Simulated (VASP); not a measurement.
# GaSb: single point with PBE+D3(BJ)

The system is GaSb, a slab with vacuum.

```
Ga Sb
1.0
     4.61000    0.00000    0.00000
    -2.30500    3.99238    0.00000
     0.00000    0.00000   28.00000
Ga Sb
1 1
Direct
  0.33333 0.66667 0.50270
  0.66667 0.33333 0.49730
```

| Item | Value |
| --- | --- |
| Program | VASP 6.6.1 |
| Task | single point |
| Functional | PBE |
| Dispersion | D3(BJ) |
| Potentials or basis | VASP PAW PBE potentials, release 64 (Ga_d, Sb) |
| Cutoff | 400 eV |
| k mesh | 9 × 9 × 1 |
| Occupations | gaussian, width 0.01 eV |
| Spin | no spin polarisation |
| Dipole correction | yes |
| Further INCAR settings | ALGO = Normal; EDIFF = 1e-06; NBANDS = 16; NELMDL = -8 |

| Property | Result |
| --- | --- |
| Largest force | 0.216 eV/Å |
| Band gap on the k mesh | zero (bands 9 and 10 overlap by 0.96 eV) |
| Dispersion energy per atom | -0.123 eV |

Forces on the atoms (eV/Å):
```
Ga   0.000  0.000  0.216
Sb   0.000  0.000 -0.216
```

Levels at points of the mesh, in eV from the Fermi level:
```
           k point  band 6  band 7  band 8  band 9  band 10  band 11  band 12  band 13
(0.00, 0.00, 0.00)  -10.00   -1.84   -1.28   -0.96    -0.96     3.39     3.39     3.73
```

Run time: 2.2 min on 1 thread of Intel Xeon 8481C (shared host), peak memory 0.42 GiB.

Caveat: spin-orbit coupling is left out, which moves the levels of the heavy elements.
